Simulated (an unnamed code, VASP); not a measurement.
# One calculation of HfN, two programs

The input INCAR:

```
SYSTEM = HfN
PREC = Accurate
ENCUT = 600
EDIFF = 1E-6
ISMEAR = 0
SIGMA = 0.15
LREAL = .FALSE.
LASPH = .TRUE.
NELM = 120
ALGO = Normal
ISIF = 2
LWAVE = .FALSE.
LCHARG = .FALSE.
GGA = PE
NBANDS = 14
GGA_COMPAT = .FALSE.
```

The input KPOINTS:

```
regular mesh
0
G
  22 22 22
  0 0 0
```

POSCAR

```
HfN
1.0
    0.0000000000      2.8263859825      2.4577269413
    2.0890679001      0.0000000000      2.4577269413
    2.0890679001      2.8263859825      0.0000000000
Hf N
1 1
Direct
    0.0000000000      0.0000000000      0.0000000000
    0.7500000000      0.7500000000      0.7500000000
```

Input for the unnamed code:

```yaml
crystal:
  lattice:
    - [0.0, 2.8263859825, 2.4577269413]
    - [2.0890679001, 0.0, 2.4577269413]
    - [2.0890679001, 2.8263859825, 0.0]
  atoms:
    - { symbol: Hf, position: [0.0, 0.0, 0.0] }
    - { symbol: "N", position: [0.75, 0.75, 0.75] }
basis:
  ecutwfc: 420
kpoints:
  mp_grid: { grid: [22, 22, 22] }
hamiltonian:
  xc: pbe
scf:
  occupations: { method: gaussian, width: 0.15 }
output:
  forces: true
  stress: true
  eigenvalues: true
  write_density: true
  write_potential: true
  elf: true
  volumetric_format: npy
```

Change from the starting cell: strain -0.1500 x Voigt [1, -1, 0, 0, 0, 0], atoms carried along.

Alike in both runs: task single point; functional PBE; k mesh 22 × 22 × 22; occupations gaussian, width 0.15 eV; no spin polarisation.

|  | VASP | unnamed code |
| --- | --- | --- |
| version | VASP 6.6.1 | unnamed code |
| potentials or method | VASP PAW PBE potentials, release 64 (Hf_pv, N) | scalar-relativistic, plane waves, PAW |
| plane-wave cutoff (eV) | 600 | 420 |
| valence electrons in the cell | 15 | 31 |

|  | VASP | unnamed code | unnamed code less VASP |
| --- | --- | --- | --- |
| gap on the k mesh at the Fermi level (eV) | none | none | - |
| pressure (GPa) | -0.8 | 0.5 | +1.24 |
| traceless stress, the component that is largest in VASP (GPa) | -18.21 | -18.02 | +0.189 |

A gap of «none» marks a metal or a gap that the smearing closes. The functional is the same, so the differences come from potentials, cutoffs and numerics. VASP's potentials hold 15 valence electrons a cell and the unnamed code's 31, so a difference there can come from the potentials and not from the codes.

Spin-orbit coupling is off throughout.

Run times:

- unnamed code: 110 s of wall time on 1 thread of an Arm Neoverse V2, started by `dft run input.yaml --threads 1 --pin off --max-ram 2560MiB --backend cpu --events-out ev --progress --plain --runs-dir out`.

Each time is that of a single run on a host shared with other jobs, which can slow it. A time includes anything else that the run computed. The unnamed code was a development build. These times show the scale of the cost.
